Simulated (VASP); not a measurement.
CuI: single point with r2SCAN

CuI:

```xyz
2
Lattice="0.0000 2.8958 2.8958 2.8958 0.0000 2.8958 2.8958 2.8958 0.0000" Properties=species:S:1:pos:R:3 pbc="T T T"
Cu    4.3436    4.3436    4.3436
I     0.0000    0.0000    0.0000
```

```json
{
 "Program": "VASP 6.6.1",
 "Task": "single point",
 "Functional": "r2SCAN",
 "Potentials or basis": "VASP PAW PBE potentials, release 64 (Cu, I)",
 "Cutoff": "520 eV",
 "k mesh": "6 × 6 × 6",
 "Occupations": "gaussian, width 0.01 eV",
 "Spin": "no spin polarisation"
}
```

```yaml
Pressure: 6.9 GPa
Band_gap_on_the_k_mesh: 2.06 eV
```

Levels at points of the mesh, in eV from the valence-band top:
```csv
k point,band 7,band 8,band 9,band 10,band 11,band 12
"(0.00, 0.00, 0.00)",0.00,0.00,0.00,2.06,5.05,5.05
"(0.50, 0.00, 0.00)",-2.41,-0.97,-0.97,2.66,5.62,5.62
"(0.50, 0.50, 0.00)",-2.38,-2.06,-2.06,2.65,3.05,10.92
```

Run time: 24 s on 1 thread of Intel Xeon 8481C, on a shared host, peak memory 0.18 GiB.

Caveat: the cell stands under pressure; the PAW data sets were made with another functional, which shifts forces and pressure a little; spin-orbit coupling is left out, which moves the levels of the heavy elements.
